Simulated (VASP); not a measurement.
Runs of VASP 6.6.1 on BeAl. The structure is that of space group P6_3/mmc (No. 194), or close to it. The cells are those of the table. The cell was generated, and may not be a known phase.

| task | cell | k mesh | cutoff (eV) | gap on the mesh (eV) | pressure (GPa) | relaxed volume (Å³/atom) |
| --- | --- | --- | --- | --- | --- | --- |
| single point | a = 3.148, b = 3.148, c = 4.912 Å, angles 90.0, 90.0, 120.0°, 4 atoms | 6 × 6 × 4 | 520 | none | (a) | - |
| single point | a = 3.781, b = 3.781, c = 4.300 Å, angles 90.0, 90.0, 120.0°, 4 atoms | 12 × 12 × 12 | 520 | none | 0.0 | - |
| relaxation of cell and atoms | relaxed from a = 3.806, b = 3.806, c = 4.233 Å, angles 90.0, 90.0, 120.0°, 4 atoms | 12 × 12 × 12 | 600 | none | 0.0 | 13.32 |
| relaxation of cell and atoms | relaxed from a = 3.148, b = 3.148, c = 4.912 Å, angles 90.0, 90.0, 120.0°, 4 atoms | 6 × 6 × 4 | 600 | none | 0.2 | 13.26 |
| single point | a = 3.806, b = 3.806, c = 4.233 Å, angles 90.0, 90.0, 120.0°, 4 atoms | 6 × 6 × 4 | 520 | none | 0.0 | - |

Alike in all rows: level PBE; potentials or basis VASP PAW PBE potentials, release 64 (Be, Al); no spin polarisation; smearing gaussian 0.1 eV.

Task: Fill in the values left out.

Result: (a) 34.2.

Caveats: some runs use coarse meshes; the volume moved by over 15 % at a fixed basis, so the end points are rough (at least some runs).

A gap of «none» marks levels without a gap at the run's occupations.

Wall times with 4 atoms in the input: PBE single point (3 runs), 6.9 to 35 s each; PBE cell relaxation (2 runs), 34 to 71 s each. They ran on one MPI rank of Intel Xeon Platinum 8559C (Emerald Rapids). Launch command: `mpirun -np 1 vasp_std > vasp.out`. Each time covers all that its run computed. The hosts were shared with other jobs.
